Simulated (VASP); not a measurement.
# MoS2: single point with PBE+D3(BJ)

The system is MoS2, a slab with vacuum.

```
CELL_PARAMETERS angstrom
3.15423 0.00000 0.00000
-1.57712 2.73165 0.00000
0.00000 0.00000 32.26302
ATOMIC_POSITIONS crystal
S 0.33333 0.66667 0.45142
S 0.33333 0.66667 0.54858
Mo 0.66667 0.33333 0.50000
```

```yaml
Program: VASP 6.6.1
Task: single point
Functional: PBE
Dispersion: D3(BJ)
Potentials_or_basis: VASP PAW PBE potentials, release 64 (S, Mo_sv)
Cutoff: 520 eV
k_mesh: 12 × 12 × 1
Occupations: gaussian, width 0.02 eV
Spin: non-collinear spin, zero start, spin-orbit coupling
Starting_moments: "[[0.0, 0.0, 0.0], [0.0, 0.0, 0.0], [0.0, 0.0, 0.0]] μB"
Dipole_correction: yes
Further_INCAR_settings: ALGO = Normal; EDIFF = 1e-06; NBANDS = 39
```

```
Largest force                                         : 0.007 eV/Å
Net moment                                            : 0.00 μB per cell
Valence electrons inside the program's atomic spheres : S 3.71; Mo 12.47
Dispersion energy per atom                            : -0.319 eV
```

Forces in eV/Å, atoms in the order of the input:
```
S    0.000  0.000  0.007
S    0.000  0.000 -0.007
Mo   0.000  0.000  0.000
```

Moments on the atoms (μB; x, y, z):
```
S   0.00 0.00 0.00
S   0.00 0.00 0.00
Mo  0.00 0.00 0.00
```

Wall time 11 min on 1 thread of AMD EPYC 9R45 96-Core Processor (Zen 5) (shared host), peak memory 1.1 GiB.
